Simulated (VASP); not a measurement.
# La3InB (Pm-3m) in VASP: further runs

Runs on La3InB. Level: PBE. Tasks: single point.

Program: VASP 6.6.1. These are calculated values, not measurements. Logs are shortened: lines on timing, memory, paths and dates and some standing lists are left out, and cuts for length are marked.

### Step 1. The cell of the first run

The structure is cubic, space group Pm-3m (No. 221). The conventional cell has a = 5.433 Å, b = 5.433 Å, c = 5.433 Å, α = 90.00°, β = 90.00°, γ = 90.00°. Within 3.6 Å of La (site symmetry 4/mmm) lie 2 B at 2.72 Å. Within 5.0 Å of In (site symmetry m-3m) lie 12 La at 3.84 Å and 8 B at 4.71 Å. Within 3.6 Å of B (site symmetry m-3m) lie 6 La at 2.72 Å.

### Step 2. Single point, PBE

File INCAR:

```
PREC = Accurate ; ENCUT = 520
EDIFF = 1E-6 ; ISMEAR = -1
SIGMA = 0.05 ; LREAL = F
LASPH = T ; NELM = 60
ALGO = Normal ; ISIF = 2
LWAVE = F ; LCHARG = F
GGA = PE ; NBANDS = 32
```

File KPOINTS:

```
Automatic mesh
0
Gamma
  5 5 5
```

File POSCAR:

```
La3InB
1.0
    5.4334647304      0.0000000000      0.0000000000
    0.0000000000      5.4334647304      0.0000000000
    0.0000000000      0.0000000000      5.4334647304
La In B
3 1 1
Direct
    0.0000000000      0.5000000000      0.5000000000
    0.5000000000      0.5000000000      0.0000000000
    0.5000000000      0.0000000000      0.5000000000
    0.0000000000      0.0000000000      0.0000000000
    0.5000000000      0.5000000000      0.5000000000
```

Potentials or basis: VASP PAW PBE potentials, release 64 (La, In_d, B).

Started as:

```
> cat potpaw_PBE.64/La/POTCAR potpaw_PBE.64/In_d/POTCAR potpaw_PBE.64/B/POTCAR > POTCAR
> mpirun -np 1 vasp_std > vasp.out
```

OUTCAR:

```text
PREC = Accurate
   ENCUT = 520
   EDIFF = 1E-6
   ISMEAR = -1
   LREAL = F
   LASPH = T
   NELM = 60
   ISIF = 2
   GGA = PE

 ion  position               nearest neighbor table
   1  0.000  0.500  0.500-   5 2.72   5 2.72   4 3.84   4 3.84   4 3.84   4 3.84
   2  0.500  0.500  0.000-   5 2.72   5 2.72   4 3.84   4 3.84   4 3.84   4 3.84
   3  0.500  0.000  0.500-   5 2.72   5 2.72   4 3.84   4 3.84   4 3.84   4 3.84
   4  0.000  0.000  0.000-   1 3.84   2 3.84   3 3.84   1 3.84   3 3.84   1 3.84   2 3.84   1 3.84
                             2 3.84   3 3.84   3 3.84   2 3.84
   5  0.500  0.500  0.500-   1 2.72   2 2.72   3 2.72   2 2.72   3 2.72   1 2.72

  LATTYP: Found a simple cubic cell.
 ALAT       =     5.4334647304

  Lattice vectors:

 A1 = (   5.4334647304,   0.0000000000,   0.0000000000)
 A2 = (   0.0000000000,   5.4334647304,   0.0000000000)
 A3 = (   0.0000000000,   0.0000000000,   5.4334647304)

Analysis of symmetry for initial positions (statically):
=====================================================================
 Subroutine PRICEL returns:
 Original cell was already a primitive cell.

 Routine SETGRP: Setting up the symmetry group for a
 simple cubic supercell.

 Subroutine GETGRP returns: Found 48 space group operations
 (whereof 48 operations were pure point group operations)
 out of a pool of 48 trial point group operations.

The static configuration has the point symmetry O_h .

Analysis of symmetry for dynamics (positions and initial velocities):
=====================================================================
 Subroutine PRICEL returns:
 Original cell was already a primitive cell.

 Routine SETGRP: Setting up the symmetry group for a
 simple cubic supercell.

 Subroutine GETGRP returns: Found 48 space group operations
 (whereof 48 operations were pure point group operations)
 out of a pool of 48 trial point group operations.

The dynamic configuration has the point symmetry O_h .

 Subroutine INISYM returns: Found 48 space group operations
 (whereof 48 operations are pure point group operations),
 and found     1 'primitive' translations

----------------------------------------------------------------------------------------

                                     Primitive cell

  volume of cell :     160.4097

  direct lattice vectors                    reciprocal lattice vectors
     5.433464730  0.000000000  0.000000000     0.184044629  0.000000000  0.000000000
     0.000000000  5.433464730  0.000000000     0.000000000  0.184044629  0.000000000
     0.000000000  0.000000000  5.433464730     0.000000000  0.000000000  0.184044629

  length of vectors
     5.433464730  5.433464730  5.433464730     0.184044629  0.184044629  0.184044629

  position of ions in fractional coordinates (direct lattice)
     0.000000000  0.500000000  0.500000000
     0.500000000  0.500000000  0.000000000
     0.500000000  0.000000000  0.500000000
     0.000000000  0.000000000  0.000000000
     0.500000000  0.500000000  0.500000000

  ion indices of the primitive-cell ions
   primitive index   ion index
                 1           1
                 2           2
                 3           3
                 4           4
                 5           5

----------------------------------------------------------------------------------------

 KPOINTS: Automatic mesh

Automatic generation of k-mesh.
 Grid dimensions read from file:
 generate k-points for:    5    5    5

 Generating k-lattice:

  Cartesian coordinates                     Fractional coordinates (reciprocal lattice)
     0.036808926  0.000000000  0.000000000     0.200000000  0.000000000  0.000000000
     0.000000000  0.036808926  0.000000000     0.000000000  0.200000000  0.000000000
     0.000000000  0.000000000  0.036808926     0.000000000  0.000000000  0.200000000

  Length of vectors
     0.036808926  0.036808926  0.036808926

  Shift w.r.t. Gamma in fractional coordinates (k-lattice)
     0.000000000  0.000000000  0.000000000

 Subroutine IBZKPT returns following result:
 ===========================================

 Found     10 irreducible k-points:

 Following reciprocal coordinates:
            Coordinates               Weight
  0.000000  0.000000  0.000000      1.000000
  0.200000  0.000000  0.000000      6.000000
  0.400000  0.000000  0.000000      6.000000
  0.200000  0.200000  0.000000     12.000000
  0.400000  0.200000  0.000000     24.000000
  0.400000  0.400000  0.000000     12.000000
  0.200000  0.200000  0.200000      8.000000
  0.400000  0.200000  0.200000     24.000000
  0.400000  0.400000  0.200000     24.000000
  0.400000  0.400000  0.400000      8.000000
   k-points           NKPTS =     10   k-points in BZ     NKDIM =     10   number of bands    NBANDS=     32
   number of dos      NEDOS =    301   number of ions     NIONS =      5
   total plane-waves  NPLWV =  64000
   dimension x,y,z NGX =    40 NGY =   40 NGZ =   40
   dimension x,y,z NGXF=    80 NGYF=   80 NGZF=   80
   ions per type =               3   1   1
   NGX,Y,Z   is equivalent  to a cutoff of  12.24, 12.24, 12.24 a.u.
   NGXF,Y,Z  is equivalent  to a cutoff of  24.48, 24.48, 24.48 a.u.
 SYSTEM =  unknown system
   PREC   = accura    normal or accurate (medium, high low for compatibility)
   ISTART =      0    job   : 0-new  1-cont  2-samecut
   ICHARG =      2    charge: 1-file 2-atom 10-const
   ISPIN  =      1    spin polarized calculation?
   LNONCOLLINEAR =      F non collinear calculations
   LSORBIT =      F    spin-orbit coupling
   LASPH  =      T    aspherical Exc in radial PAW
   ENCUT  =  520.0 eV  38.22 Ry    6.18 a.u.  10.10 10.10 10.10*2*pi/ulx,y,z
   NELM   =     60;   NELMIN=  2; NELMDL= -5     # of ELM steps
   EDIFF  = 0.1E-05   stopping-criterion for ELM
   LREAL  =      F    real-space projection
   EDIFFG = 0.1E-04   stopping-criterion for IOM
   NSW    =      0    number of steps for IOM
   IBRION =     -1    ionic relax: 0-MD 1-quasi-New 2-CG
   NFREE  =      0    steps in history (QN), initial steepest desc. (CG)
   ISIF   =      2    stress and relaxation
   ISYM   =      2    0-nonsym 1-usesym 2-fastsym
   POTIM  = 0.5000    time-step for ionic-motion
   TEBEG  =    0.0;   TEEND  =   0.0 temperature during run
   PSTRESS=    0.0 pullay stress
   NELECT =      49.0000    total number of electrons
   NUPDOWN=      -1.0000    fix difference up-down
   EMIN   =  10.00;   EMAX   =-10.00  energy-range for DOS
   EFERMI =   0.00;   METHOD = LEGACY
   ISMEAR =    -1;   SIGMA  =   0.05  broadening in eV -4-tet -1-fermi 0-gaus
   EFERMI_NEDOS =   21; number of points for ismear=-14 and -15
   IALGO  =     38    algorithm
   IMIX   =      4    mixing-type and parameters
     AMIX     =   0.40;   BMIX     =  1.00
     AMIX_MAG =   1.60;   BMIX_MAG =  1.00
  volume/ion in A,a.u.               =      32.08       216.50
  Fermi-wavevector in a.u.,A,eV,Ry     =   1.102546  2.083510 16.539343  1.215607
  Thomas-Fermi vector in A             =   2.238990
   LORBIT       =      0    0 simple, 1 ext, 2 COOP (PROOUT), +10 PAW based schemes
   GGA     = PE    functional components
   LHFCALC =     F    Hartree Fock is set to
   AEXX    =    0.0000 exact exchange contribution
   IVDW    =     0    specifies the selected vdW correction
   LEPSILON=     F    determine dielectric tensor
   LRPA    =     F    only Hartree local field effects (RPA)
 non-spin polarized calculation
  energy-cutoff  :      520.00
  volume of cell :      160.41
 maximum number of plane-waves:      4385
   NGX = 21   NGY = 21   NGZ = 21

 number of electron      48.9999996 magnetization

 Free energy of the ion-electron system (eV)
  ---------------------------------------------------
  ext. energy  EPLUGINS =         0.00000000
  ---------------------------------------------------
  free energy    TOTEN  =       -24.78278272 eV

  energy without entropy =      -24.73668240  energy(sigma->0) =      -24.75973256

 E-fermi :   6.2615     XC(G=0):  -9.3274

 val. band max:        6.2140389903   @ k =   0.2000   0.2000   0.0000
 cond. band min:       6.2801200972   @ k =   0.2000   0.0000   0.0000
 fundamental gap:      0.0660811069
 Fermi energy:         6.2614530960

 k-point     1 :       0.0000    0.0000    0.0000
  band No.  band energies     occupation
      1     -26.2797      2.00000
      2     -26.1302      2.00000
      3     -26.1302      2.00000
      4     -10.3425      2.00000
      5     -10.3425      2.00000
      6     -10.3425      2.00000
[... 24 lines left out ...]
     31       8.1670      0.00000
     32       8.4278      0.00000

 k-point     2 :       0.2000    0.0000    0.0000
  band No.  band energies     occupation
      1     -26.2672      2.00000
      2     -26.1428      2.00000
      3     -26.1300      2.00000
      4     -10.3037      2.00000
      5     -10.3037      2.00000
      6     -10.2850      2.00000
[... 24 lines left out ...]
     31       8.0559      0.00000
     32       8.4137      0.00000

 k-point     3 :       0.4000    0.0000    0.0000
  band No.  band energies     occupation
      1     -26.2383      2.00000
      2     -26.1721      2.00000
      3     -26.1298      2.00000
      4     -10.2217      2.00000
      5     -10.2217      2.00000
      6     -10.1258      2.00000
[... 24 lines left out ...]
     31       7.9748      0.00000
     32       8.2972      0.00000

 k-point     4 :       0.2000    0.2000    0.0000
  band No.  band energies     occupation
      1     -26.2557      2.00000
      2     -26.1474      2.00000
      3     -26.1368      2.00000
      4     -10.3417      2.00000
      5     -10.2632      2.00000
      6     -10.1750      2.00000
[... 164 lines left out ...]
     31       8.1520      0.00000
     32       8.3119      0.00000

 k-point     9 :       0.4000    0.4000    0.2000
  band No.  band energies     occupation
      1     -26.2000      2.00000
      2     -26.1749      2.00000
      3     -26.1642      2.00000
      4     -10.4961      2.00000
      5     -10.2579      2.00000
      6     -10.1456      2.00000
[... 24 lines left out ...]
     31       8.2592      0.00000
     32       8.2879      0.00000

 k-point    10 :       0.4000    0.4000    0.4000
  band No.  band energies     occupation
      1     -26.1890      2.00000
      2     -26.1746      2.00000
      3     -26.1746      2.00000
      4     -10.6480      2.00000
      5     -10.2593      2.00000
      6     -10.2512      2.00000
[... 24 lines left out ...]
     31       8.1138      0.00000
     32       8.3715      0.00000

------------------------ aborting loop because EDIFF is reached ----------------------------------------

  FORCE on cell =-STRESS in cart. coord.  units (eV):
  Direction    XX          YY          ZZ          XY          YZ          ZX
  --------------------------------------------------------------------------------------
  -------------------------------------------------------------------------------------
  Total       -2.2012118     -2.2012118     -2.2012118     -0.0000000     -0.0000000      0.0000000
  in kB      -21.9857786    -21.9857786    -21.9857786     -0.0000000     -0.0000000      0.0000000
  external PRESSURE =     -21.9857786 kB  Pullay stress =       0.0000000 kB

 VOLUME and BASIS-vectors are now :
 -----------------------------------------------------------------------------
  energy-cutoff  :      520.00
  volume of cell :      160.41
      direct lattice vectors                 reciprocal lattice vectors
     5.433464730  0.000000000  0.000000000     0.184044629  0.000000000  0.000000000
     0.000000000  5.433464730  0.000000000     0.000000000  0.184044629  0.000000000
     0.000000000  0.000000000  5.433464730     0.000000000  0.000000000  0.184044629

 POSITION                                       TOTAL-FORCE (eV/Angst)
 -----------------------------------------------------------------------------------
      0.00000      2.71673      2.71673         0.000000      0.000000      0.000000
      2.71673      2.71673      0.00000         0.000000      0.000000      0.000000
      2.71673      0.00000      2.71673         0.000000      0.000000      0.000000
      0.00000      0.00000      0.00000         0.000000      0.000000      0.000000
      2.71673      2.71673      2.71673         0.000000      0.000000      0.000000
 -----------------------------------------------------------------------------------
    total drift:                                0.000000     -0.000000     -0.000000

  FREE ENERGIE OF THE ION-ELECTRON SYSTEM (eV)
  ---------------------------------------------------
  free  energy   TOTEN  =       -24.7827827243 eV

  energy  without entropy=      -24.7366823982  energy(sigma->0) =      -24.75973256
```

It took 46 s on 1 thread of Intel Xeon 6975P-C (Granite Rapids), shared host; peak memory 0.27 GiB.

What came out:

```
Free energy            : -24.7828 eV
Pressure               : -2.2 GPa
Band gap on the k mesh : zero (an odd number of electrons rules out a gap without spin polarisation)
```

Levels at points of the mesh, in eV from the Fermi level:
```
           k point  band 22  band 23  band 24  band 25  band 26  band 27
(0.00, 0.00, 0.00)    -0.18    -0.18    -0.18     0.75     0.75     0.75
```

Caveat: spin-orbit coupling is left out, which moves the levels of the heavy elements.

### Step 3. Single point, PBE

This run uses another cell than the first one, of 30.27 Å³/atom.

File INCAR:

```
PREC = Accurate
ENCUT = 520
EDIFF = 1E-6
ISMEAR = -1
SIGMA = 0.05
LREAL = False
LASPH = True
NELM = 80
ALGO = Normal
ISIF = 2
LWAVE = False
LCHARG = False
GGA = PE
NBANDS = 32
```

File KPOINTS:

```
regular mesh
0
Gamma
  5 5 5
```

POSCAR: that of step 2 with these lines changed.

```diff
@@ -2,5 +2,5 @@
 1.0
-    5.4334647304      0.0000000000      0.0000000000
-    0.0000000000      5.4334647304      0.0000000000
-    0.0000000000      0.0000000000      5.4334647304
+    5.3289490000      0.0000000000      0.0000000000
+    0.0000000000      5.3289490000      0.0000000000
+    0.0000000000      0.0000000000      5.3289490000
 La In B
```

Potentials or basis: VASP PAW PBE potentials, release 64 (La, In_d, B).

Started as:

```
> cat potpaw_PBE.64/La/POTCAR potpaw_PBE.64/In_d/POTCAR potpaw_PBE.64/B/POTCAR > POTCAR
> mpirun -np 1 vasp_std > vasp.out
```

Wall time 2 min (1 thread of Intel Xeon 8481C, shared host); peak memory 0.27 GiB.

Results (log left out):

| Quantity | Value |
| --- | --- |
| Free energy | -24.8386 eV |
| Pressure | 0.3 GPa |
| Band gap on the k mesh | zero (an odd number of electrons rules out a gap without spin polarisation) |

Levels at points of the mesh, in eV from the Fermi level:
| k point | band 20 | band 21 | band 22 | band 23 | band 24 | band 25 | band 26 | band 27 | band 28 | band 29 |
| --- | --- | --- | --- | --- | --- | --- | --- | --- | --- | --- |
| (0.00, 0.00, 0.00) | -0.32 | -0.32 | -0.26 | -0.26 | -0.26 | 0.87 | 0.87 | 0.87 | 1.13 | 1.13 |

Caveat: spin-orbit coupling is left out, which moves the levels of the heavy elements.

(Part 1 of 2 ends here.)

The gap in the log of VASP goes by the Fermi energy; the results here count the filled bands.